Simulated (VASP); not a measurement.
# CdSe (F-43m) in VASP: further runs, part 2 of 2

VASP 6.6.1.

### Step 4. Single point, PBE

Contents of INCAR:

```
  PREC = Accurate
  ENCUT = 500
  EDIFF = 1E-6
  ISMEAR = 0
  SIGMA = 0.02
  LREAL = False
  LASPH = True
  NELM = 120
  ALGO = Normal
  ISIF = 2
  LWAVE = False
  LCHARG = False
  GGA = PE
  NBANDS = 26
  GGA_COMPAT = False
```

Contents of KPOINTS:

```
regular mesh
0
Gamma
  8 8 6
```

Contents of POSCAR:

```
CdSe
1.0
    4.3815180488      0.0000000000      0.0000000000
    0.0000000000      4.3815180488      0.0000000000
    0.0000000000      0.0000000000      6.1964022516
Cd Se
2 2
Direct
    0.0000000000      0.0000000000      0.0000000000
    0.5000000000      0.5000000000      0.5000000000
    0.0000000000      0.5000000000      0.2500000000
    0.5000000000      1.0000000000      0.7500000000
```

Potentials or basis: VASP PAW PBE potentials, release 64 (Cd, Se).

Launch:

```bash
$ cat potpaw_PBE.64/Cd/POTCAR potpaw_PBE.64/Se/POTCAR > POTCAR
$ mpirun -np 1 vasp_std > vasp.out
```

OUTCAR:

```text
PREC = Accurate
   ENCUT = 500
   EDIFF = 1E-6
   ISMEAR = 0
   LREAL = False
   LASPH = True
   NELM = 120
   ISIF = 2
   GGA = PE

 ion  position               nearest neighbor table
   1  0.000  0.000  0.000-   3 2.68   4 2.68   3 2.68   4 2.68
   2  0.500  0.500  0.500-   3 2.68   4 2.68   4 2.68   3 2.68
   3  0.000  0.500  0.250-   1 2.68   2 2.68   1 2.68   2 2.68
   4  0.500  0.000  0.750-   1 2.68   2 2.68   2 2.68   1 2.68

  LATTYP: Found a simple tetragonal cell.
 ALAT       =     4.3815180488
 C/A-ratio  =     1.4142135631

  Lattice vectors:

 A1 = (   4.3815180488,   0.0000000000,   0.0000000000)
 A2 = (   0.0000000000,   4.3815180488,   0.0000000000)
 A3 = (   0.0000000000,   0.0000000000,   6.1964022516)

Analysis of symmetry for initial positions (statically):
=====================================================================
 Subroutine PRICEL returns following result:

  LATTYP: Found a face centered cubic cell.
 ALAT       =     6.1964022500

  Lattice vectors:

 A1 = (  -2.1907590244,  -2.1907590244,  -3.0982011258)
 A2 = (   2.1907590244,  -2.1907590244,  -3.0982011258)
 A3 = (   0.0000000000,  -4.3815180488,   0.0000000000)

   2 primitive cells build up your supercell.

 Routine SETGRP: Setting up the symmetry group for a
 simple tetragonal supercell.

 Subroutine GETGRP returns: Found  8 space group operations
 (whereof  8 operations were pure point group operations)
 out of a pool of 16 trial point group operations.

The static configuration has the point symmetry D_2d.

Analysis of symmetry for dynamics (positions and initial velocities):
=====================================================================
 Subroutine PRICEL returns following result:

  LATTYP: Found a face centered cubic cell.
 ALAT       =     6.1964022500

  Lattice vectors:

 A1 = (  -2.1907590244,  -2.1907590244,  -3.0982011258)
 A2 = (   2.1907590244,  -2.1907590244,  -3.0982011258)
 A3 = (   0.0000000000,  -4.3815180488,   0.0000000000)

   2 primitive cells build up your supercell.

 Routine SETGRP: Setting up the symmetry group for a
 simple tetragonal supercell.

 Subroutine GETGRP returns: Found  8 space group operations
 (whereof  8 operations were pure point group operations)
 out of a pool of 16 trial point group operations.

The dynamic configuration has the point symmetry D_2d.

 Subroutine INISYM returns: Found  8 space group operations
 (whereof  8 operations are pure point group operations),
 and found     2 'primitive' translations

----------------------------------------------------------------------------------------

                                     Primitive cell

  volume of cell :      59.4783

  direct lattice vectors                    reciprocal lattice vectors
    -2.190759024 -2.190759024 -3.098201126    -0.228231400 -0.000000000 -0.161383971
     2.190759024 -2.190759024 -3.098201126     0.228231400 -0.000000000 -0.161383971
     0.000000000 -4.381518049  0.000000000     0.000000000 -0.228231400  0.161383971

  length of vectors
[... 30 lines left out ...]
     0.000000000  0.000000000  0.000000000

 Subroutine IBZKPT returns following result:
 ===========================================

 Found     60 irreducible k-points:

 Following reciprocal coordinates:
            Coordinates               Weight
  0.000000  0.000000  0.000000      1.000000
  0.125000  0.000000  0.000000      4.000000
  0.250000  0.000000  0.000000      4.000000
  0.375000  0.000000  0.000000      4.000000
  0.500000  0.000000  0.000000      2.000000
  0.125000  0.125000  0.000000      4.000000
[... 16 lines left out ...]
  0.375000  0.125000  0.166667     16.000000
  0.500000  0.125000  0.166667      8.000000
 [... further k-points ...]
   k-points           NKPTS =     60   k-points in BZ     NKDIM =     60   number of bands    NBANDS=     26
   number of dos      NEDOS =    301   number of ions     NIONS =      4
   total plane-waves  NPLWV =  49152
   dimension x,y,z NGX =    32 NGY =   32 NGZ =   48
   dimension x,y,z NGXF=    64 NGYF=   64 NGZF=   96
   ions per type =               2   2
   NGX,Y,Z   is equivalent  to a cutoff of  12.14, 12.14, 12.88 a.u.
   NGXF,Y,Z  is equivalent  to a cutoff of  24.28, 24.28, 25.76 a.u.
 SYSTEM =  unknown system
   PREC   = accura    normal or accurate (medium, high low for compatibility)
   ISTART =      0    job   : 0-new  1-cont  2-samecut
   ICHARG =      2    charge: 1-file 2-atom 10-const
   ISPIN  =      1    spin polarized calculation?
   LNONCOLLINEAR =      F non collinear calculations
   LSORBIT =      F    spin-orbit coupling
   LASPH  =      T    aspherical Exc in radial PAW
   ENCUT  =  500.0 eV  36.75 Ry    6.06 a.u.   7.99  7.99 11.30*2*pi/ulx,y,z
   NELM   =    120;   NELMIN=  2; NELMDL= -5     # of ELM steps
   EDIFF  = 0.1E-05   stopping-criterion for ELM
   LREAL  =      F    real-space projection
   EDIFFG = 0.1E-04   stopping-criterion for IOM
   NSW    =      0    number of steps for IOM
   IBRION =     -1    ionic relax: 0-MD 1-quasi-New 2-CG
   NFREE  =      0    steps in history (QN), initial steepest desc. (CG)
   ISIF   =      2    stress and relaxation
   ISYM   =      2    0-nonsym 1-usesym 2-fastsym
   POTIM  = 0.5000    time-step for ionic-motion
   TEBEG  =    0.0;   TEEND  =   0.0 temperature during run
   PSTRESS=    0.0 pullay stress
   NELECT =      36.0000    total number of electrons
   NUPDOWN=      -1.0000    fix difference up-down
   EMIN   =  10.00;   EMAX   =-10.00  energy-range for DOS
   EFERMI =   0.00;   METHOD = LEGACY
   ISMEAR =     0;   SIGMA  =   0.02  broadening in eV -4-tet -1-fermi 0-gaus
   EFERMI_NEDOS =   21; number of points for ismear=-14 and -15
   IALGO  =     38    algorithm
   IMIX   =      4    mixing-type and parameters
     AMIX     =   0.40;   BMIX     =  1.00
     AMIX_MAG =   1.60;   BMIX_MAG =  1.00
  volume/ion in A,a.u.               =      29.74       200.69
  Fermi-wavevector in a.u.,A,eV,Ry     =   1.099122  2.077040 16.436791  1.208070
  Thomas-Fermi vector in A             =   2.235512
   LORBIT       =      0    0 simple, 1 ext, 2 COOP (PROOUT), +10 PAW based schemes
   GGA     = PE    functional components
   LHFCALC =     F    Hartree Fock is set to
   AEXX    =    0.0000 exact exchange contribution
   IVDW    =     0    specifies the selected vdW correction
   LEPSILON=     F    determine dielectric tensor
   LRPA    =     F    only Hartree local field effects (RPA)
 non-spin polarized calculation
 Gauss-broadening in eV      SIGMA  =   0.02
  energy-cutoff  :      500.00
  volume of cell :      118.96
 maximum number of plane-waves:      3080
 NGX is ok and might be reduce to    32

 number of electron      35.9999982 magnetization

 Free energy of the ion-electron system (eV)
  ---------------------------------------------------
  ext. energy  EPLUGINS =         0.00000000
  ---------------------------------------------------
  free energy    TOTEN  =       -10.99945758 eV

  energy without entropy =      -10.99945758  energy(sigma->0) =      -10.99945758

 E-fermi :   0.6207     XC(G=0):  -8.6344

 val. band max:        0.5145656130   @ k =   0.0000   0.0000   0.0000
 cond. band min:       1.0077785435   @ k =   0.0000   0.0000   0.0000
 fundamental gap:      0.4932129305
 Fermi energy:         0.6206530701

 k-point     1 :       0.0000    0.0000    0.0000
  band No.  band energies     occupation
      1     -11.7819      2.00000
      2     -11.3540      2.00000
      3      -7.2479      2.00000
      4      -7.2479      2.00000
      5      -7.2479      2.00000
      6      -7.0756      2.00000
[... 685 lines left out ...]
     25       8.0647      0.00000
     26       8.0647      0.00000

 [... further k-points ...]

------------------------ aborting loop because EDIFF is reached ----------------------------------------

  FORCE on cell =-STRESS in cart. coord.  units (eV):
  Direction    XX          YY          ZZ          XY          YZ          ZX
  --------------------------------------------------------------------------------------
  -------------------------------------------------------------------------------------
  Total        0.1731520      0.1731520      0.1711355      0.0000000      0.0000000      0.0000000
  in kB        2.3321118      2.3321118      2.3049514      0.0000000      0.0000000      0.0000000
  external PRESSURE =       2.3230583 kB  Pullay stress =       0.0000000 kB

 VOLUME and BASIS-vectors are now :
 -----------------------------------------------------------------------------
  energy-cutoff  :      500.00
  volume of cell :      118.96
      direct lattice vectors                 reciprocal lattice vectors
     4.381518049  0.000000000  0.000000000     0.228231400  0.000000000  0.000000000
     0.000000000  4.381518049  0.000000000     0.000000000  0.228231400  0.000000000
     0.000000000  0.000000000  6.196402252     0.000000000  0.000000000  0.161383971

 POSITION                                       TOTAL-FORCE (eV/Angst)
 -----------------------------------------------------------------------------------
      0.00000      0.00000      0.00000        -0.000000      0.000000     -0.000000
      2.19076      2.19076      3.09820         0.000000      0.000000      0.000000
      0.00000      2.19076      1.54910        -0.000000     -0.000000     -0.000000
      2.19076      0.00000      4.64730        -0.000000     -0.000000     -0.000000
 -----------------------------------------------------------------------------------
    total drift:                                0.000000      0.000000     -0.000000

  FREE ENERGIE OF THE ION-ELECTRON SYSTEM (eV)
  ---------------------------------------------------
  free  energy   TOTEN  =       -10.9994575754 eV

  energy  without entropy=      -10.9994575754  energy(sigma->0) =      -10.99945758
```

stdout:

```text
POSCAR found type information on POSCAR CdSe
 POSCAR found :  2 types and       4 ions
 scaLAPACK will be used
 LDA part: xc-table for (Slater+PW92), standard interpolation
 POSCAR, INCAR and KPOINTS ok, starting setup
 FFT: planning ... GRIDC
 FFT: planning ... GRID_SOFT
 FFT: planning ... GRID
 WAVECAR not read
 entering main loop
```

Wall time 1.9 min (1 thread of Intel Xeon (Emerald Rapids), shared host); peak memory 0.3 GiB.

What came out:

| Item | Value |
| --- | --- |
| Free energy | -10.9995 eV |
| Pressure | 0.2 GPa |
| Band gap on the k mesh | 0.49 eV |

Caveat: semilocal functionals underestimate gaps, and a narrow one can read as zero.
